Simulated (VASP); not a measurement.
# GaN in VASP: single point with r2SCAN

Aim: the single point of GaN with r2SCAN.

Everything below comes from runs of VASP 6.6.1. Logs are shortened: lines on timing, memory, paths and dates and some standing lists are left out, and cuts for length are marked.

## 1. The cell of the first run

The cell holds a slab with vacuum, 2 atoms: a = 3.247 Å, b = 3.247 Å, c = 21.760 Å, α = 90.00°, β = 90.00°, γ = 120.00°.

## 2. Single point, r2SCAN

The input, POSCAR:

```
GaN
1.0
    3.2472514442      0.0000000000      0.0000000000
   -1.6236257221      2.8122022432      0.0000000000
    0.0000000000      0.0000000000     21.7600000000
Ga N
1 1
Direct
    0.3333333333      0.6666666667      0.6572171679
    0.0000000000      0.0000000000      0.6575316932
```

The input, INCAR.step1:

```
  ALGO = Normal
  DIPOL = 0.5 0.5 0.657
  EDIFF = 1E-5
  ENCUT = 580
  GGA = PE
  GGA_COMPAT = False
  IDIPOL = 3
  ISMEAR = 0
  LASPH = True
  LCHARG = False
  LDIPOL = True
  LREAL = False
  LWAVE = True
  NBANDS = 16
  NELM = 120
  NELMDL = -8
  PREC = Accurate
  SIGMA = 0.04
```

The input, INCAR.step2:

```
  ALGO = Normal
  DIPOL = 0.5 0.5 0.657
  EDIFF = 1E-6
  ENCUT = 580
  GGA_COMPAT = False
  IDIPOL = 3
  ISIF = 2
  ISMEAR = 0
  ISTART = 1
  LASPH = True
  LCHARG = False
  LDIPOL = True
  LMIXTAU = True
  LREAL = False
  LWAVE = False
  METAGGA = R2SCAN
  NBANDS = 16
  NELM = 120
  PREC = Accurate
  SIGMA = 0.04
```

The input, KPOINTS:

```
k-points
0
Gamma
  12 12 1
```

Potentials or basis: VASP PAW PBE potentials, release 64 (Ga_d, N).

Launch:

```
$ cat potpaw_PBE.64/Ga_d/POTCAR potpaw_PBE.64/N/POTCAR > POTCAR
$ cp INCAR.step1 INCAR
$ mpirun -np 1 vasp_std > vasp.out
$ cp INCAR.step2 INCAR
$ mpirun -np 1 vasp_std > vasp.out
```

OUTCAR:

```text
EDIFF = 1E-6
   ENCUT = 580
   ISIF = 2
   ISMEAR = 0
   ISTART = 1
   LASPH = True
   LREAL = False
   METAGGA = R2SCAN
   NELM = 120
   PREC = Accurate

 ion  position               nearest neighbor table
   1  0.333  0.667  0.657-   2 1.87   2 1.87   2 1.87
   2  0.000  0.000  0.658-   1 1.87   1 1.87   1 1.87

  LATTYP: Found a hexagonal cell.
 ALAT       =     3.2472514442
 C/A-ratio  =     6.7010517584

  Lattice vectors:

 A1 = (   3.2472514442,   0.0000000000,   0.0000000000)
 A2 = (  -1.6236257221,   2.8122022432,   0.0000000000)
 A3 = (   0.0000000000,   0.0000000000,  21.7600000000)

Analysis of symmetry for initial positions (statically):
=====================================================================
 Subroutine PRICEL returns:
 Original cell was already a primitive cell.

 Routine SETGRP: Setting up the symmetry group for a
 hexagonal supercell.

 Subroutine GETGRP returns: Found  6 space group operations
 (whereof  6 operations were pure point group operations)
 out of a pool of 24 trial point group operations.

The static configuration has the point symmetry C_3v.

Analysis of symmetry for dynamics (positions and initial velocities):
=====================================================================
 Subroutine PRICEL returns:
 Original cell was already a primitive cell.

 Routine SETGRP: Setting up the symmetry group for a
 hexagonal supercell.

 Subroutine GETGRP returns: Found  6 space group operations
 (whereof  6 operations were pure point group operations)
 out of a pool of 24 trial point group operations.

The dynamic configuration has the point symmetry C_3v.

 Subroutine INISYM returns: Found  6 space group operations
 (whereof  6 operations are pure point group operations),
 and found     1 'primitive' translations

----------------------------------------------------------------------------------------

                                     Primitive cell

  volume of cell :     198.7107

  direct lattice vectors                    reciprocal lattice vectors
     3.247251444  0.000000000  0.000000000     0.307952746  0.177796601  0.000000000
    -1.623625722  2.812202243  0.000000000     0.000000000  0.355593202  0.000000000
     0.000000000  0.000000000 21.760000000     0.000000000  0.000000000  0.045955882

  length of vectors
[... 77 lines left out ...]
   LREAL  =      F    real-space projection
   EDIFFG = 0.1E-04   stopping-criterion for IOM
   NSW    =      0    number of steps for IOM
   IBRION =     -1    ionic relax: 0-MD 1-quasi-New 2-CG
   NFREE  =      0    steps in history (QN), initial steepest desc. (CG)
   ISIF   =      2    stress and relaxation
   ISYM   =      2    0-nonsym 1-usesym 2-fastsym
   POTIM  = 0.5000    time-step for ionic-motion
   TEBEG  =    0.0;   TEEND  =   0.0 temperature during run
   PSTRESS=    0.0 pullay stress
   NELECT =      18.0000    total number of electrons
   NUPDOWN=      -1.0000    fix difference up-down
   EMIN   =  10.00;   EMAX   =-10.00  energy-range for DOS
   EFERMI =   0.00;   METHOD = LEGACY
   ISMEAR =     0;   SIGMA  =   0.04  broadening in eV -4-tet -1-fermi 0-gaus
   EFERMI_NEDOS =   21; number of points for ismear=-14 and -15
   IALGO  =     38    algorithm
   IMIX   =      4    mixing-type and parameters
     AMIX     =   0.40;   BMIX     =  1.00
     AMIX_MAG =   1.60;   BMIX_MAG =  1.00
  volume/ion in A,a.u.               =      99.36       670.48
  Fermi-wavevector in a.u.,A,eV,Ry     =   0.735233  1.389390  7.354876  0.540568
  Thomas-Fermi vector in A             =   1.828380
   LORBIT       =      0    0 simple, 1 ext, 2 COOP (PROOUT), +10 PAW based schemes
   METAGGA = R2SCAN    functional components
   LHFCALC =     F    Hartree Fock is set to
   AEXX    =    0.0000 exact exchange contribution
   IVDW    =     0    specifies the selected vdW correction
   LEPSILON=     F    determine dielectric tensor
   LRPA    =     F    only Hartree local field effects (RPA)
 non-spin polarized calculation
 Gauss-broadening in eV      SIGMA  =   0.04
  energy-cutoff  :      580.00
  volume of cell :      198.71
 maximum number of plane-waves:      6359
 NGX is ok and might be reduce to    28
   NGX = 13   NGY = 13   NGZ = 85

 number of electron      17.9999999 magnetization

 dipolmoment           0.000000      0.000000      0.002129 electrons x Angstroem

 Free energy of the ion-electron system (eV)
  ---------------------------------------------------
  ext. energy  EPLUGINS =         0.00000000
  ---------------------------------------------------
  free energy    TOTEN  =       -20.94228305 eV

  energy without entropy =      -20.94228305  energy(sigma->0) =      -20.94228305

 E-fermi :  -4.1319     XC(G=0):  -2.0189

 val. band max:       -4.3786035418   @ k =   0.3333   0.3333   0.0000
 cond. band min:      -2.0070431429   @ k =   0.0000   0.0000   0.0000
 fundamental gap:      2.3715603989
 Fermi energy:        -4.1319114926

 k-point     1 :       0.0000    0.0000    0.0000
  band No.  band energies     occupation
      1     -20.1879      2.00000
      2     -18.1227      2.00000
      3     -18.1227      2.00000
      4     -17.9004      2.00000
      5     -17.9004      2.00000
      6     -17.2857      2.00000
[... 338 lines left out ...]
      3     -17.9982      2.00000
      4     -17.9480      2.00000
      5     -17.8347      2.00000
      6     -15.8825      2.00000
[... 8 lines left out ...]
     15       7.3060      0.00000
     16       7.4522      0.00000

------------------------ aborting loop because EDIFF is reached ----------------------------------------

 vacuum level on the upper side and lower side of the slab       (xc-potential included)         0.026        -0.015

  FORCE on cell =-STRESS in cart. coord.  units (eV):
  Direction    XX          YY          ZZ          XY          YZ          ZX
  --------------------------------------------------------------------------------------
  -------------------------------------------------------------------------------------
  Total       -2.0287021     -2.0287021     -0.0159214      0.0000000      0.0000000     -0.0000000
  in kB      -16.3571453    -16.3571453     -0.1283722      0.0000000      0.0000000     -0.0000000
  external PRESSURE =     -10.9475542 kB  Pullay stress =       0.0000000 kB

 VOLUME and BASIS-vectors are now :
 -----------------------------------------------------------------------------
  energy-cutoff  :      580.00
  volume of cell :      198.71
      direct lattice vectors                 reciprocal lattice vectors
     3.247251444  0.000000000  0.000000000     0.307952746  0.177796601  0.000000000
    -1.623625722  2.812202243  0.000000000     0.000000000  0.355593202  0.000000000
     0.000000000  0.000000000 21.760000000     0.000000000  0.000000000  0.045955882

 POSITION                                       TOTAL-FORCE (eV/Angst)
 -----------------------------------------------------------------------------------
     -0.00000      1.87480     14.30105         0.000000     -0.000000      0.023684
      0.00000      0.00000     14.30789        -0.000000      0.000000     -0.023684
 -----------------------------------------------------------------------------------
    total drift:                                0.000005     -0.000003     -0.011822

  FREE ENERGIE OF THE ION-ELECTRON SYSTEM (eV)
  ---------------------------------------------------
  free  energy   TOTEN  =       -20.9422830538 eV

  energy  without entropy=      -20.9422830538  energy(sigma->0) =      -20.94228305

 vacuum level on the upper side and lower side of the slab         1.196         1.156
```

Run time: 8.1 min. Hardware: 1 thread of Intel Xeon 8481C, shared host; peak memory 0.43 GiB.

Results:

```yaml
Free_energy: -20.9423 eV
Largest_force: 0.024 eV/Å
Band_gap_on_the_k_mesh: 2.37 eV (least direct gap 2.68 eV)
```

Forces on the atoms (eV/Å):
```
Ga   0.000  0.000  0.024
N    0.000  0.000 -0.024
```

Levels at points of the mesh, in eV from the valence-band top:
```
           k point  band 6  band 7  band 8  band 9  band 10  band 11  band 12  band 13
(0.00, 0.00, 0.00)  -12.91   -2.52   -0.31   -0.31     2.37     5.31     5.52     6.01
(0.50, 0.00, 0.00)  -11.83   -6.04   -2.07   -0.33     5.17     5.53     8.74     9.78
```

Caveat: the PAW data sets were made with another functional, which shifts forces and pressure a little.
